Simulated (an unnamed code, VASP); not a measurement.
**One calculation of In2S, two programs**

```xyz
3
Lattice="3.8107 0.0000 0.0000 -1.9054 3.3002 0.0000 0.0000 0.0000 8.0809" Properties=species:S:1:pos:R:3 pbc="T T T"
In    0.0000    2.2001    6.2597
In    0.0000    2.2001    1.8212
S     0.0000    0.0000    0.0000
```

Change from the starting cell: species swapped into the Te2W type (P-6m2, No. 187).

Alike in both runs: task relaxation of cell and atoms; functional PBE; k mesh 12 × 12 × 6; occupations gaussian, width 0.01 eV; no spin polarisation.

|  | VASP | unnamed code |
| --- | --- | --- |
| version | VASP 6.6.1 | unnamed code |
| potentials or method | VASP PAW PBE potentials, release 64 (In_d, S) | scalar-relativistic, plane waves, PAW |
| plane-wave cutoff (eV) | 600 | 420 |
| valence electrons in the cell | 32 | 32 |

|  | VASP | unnamed code | unnamed code less VASP |
| --- | --- | --- | --- |
| gap on the k mesh at the Fermi level, each at its own relaxed structure (eV) | 0.18 | 0.19 | +0.005 |
| relaxed volume (Å³/atom) | 33.89 | 33.88 | -0.010 |
| relaxed length of the cell vector where the two differ most in proportion (Å) | 8.083 | 8.081 | -0.0021 |

Time and hardware:

- unnamed code: 15 s of wall time on 1 thread of an Intel Xeon 6975P-C (Granite Rapids), started by `dft run input.yaml --threads 1 --pin off --max-ram 2560MiB --backend cpu --events-out ev --progress --plain --runs-dir out`.

Each run was timed once on a host shared with other jobs, which can slow it. The unnamed code's time covers its whole relaxation, of 2 steps. The unnamed code was a development build. These times show the scale of the cost.
